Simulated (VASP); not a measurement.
Si20GeH10, 31 atoms in the cell. The cell holds a slab with vacuum, 31 atoms: a = 7.679 Å, b = 7.679 Å, c = 19.256 Å, α = 90.00°, β = 90.00°, γ = 90.00°. 

- Program: VASP 6.6.1
- Task: single point
- Functional: PBE
- Dispersion: D3(BJ)
- Potentials or basis: VASP PAW PBE potentials, release 64 (H, Si, Ge_d)
- Cutoff: 410 eV
- k mesh: 1 × 1 × 1
- Occupations: fermi-dirac, width 0.02 eV
- Spin: no spin polarisation
- Dipole correction: no
- Further INCAR settings: LREAL = Auto; ALGO = Normal; EDIFF = 1e-06; NBANDS = 73; NELMDL = -8

Potentials or basis: VASP PAW PBE potentials, release 64 (H, Si, Ge_d).

Launch:

```bash
$ cat potpaw_PBE.64/H/POTCAR potpaw_PBE.64/Si/POTCAR potpaw_PBE.64/Ge_d/POTCAR > POTCAR
$ mpirun -np 1 vasp_gam > vasp.out
```

Hardware: 1 thread of Intel(R) Xeon(R) Processor (Emerald Rapids) (shared host).

Task: How long does it take, and how much memory?

Result: Run time: 3.5 min on 1 thread of Intel(R) Xeon(R) Processor (Emerald Rapids) (shared host), peak memory 0.71 GiB. Counts: scf iterations 27, k points 1.
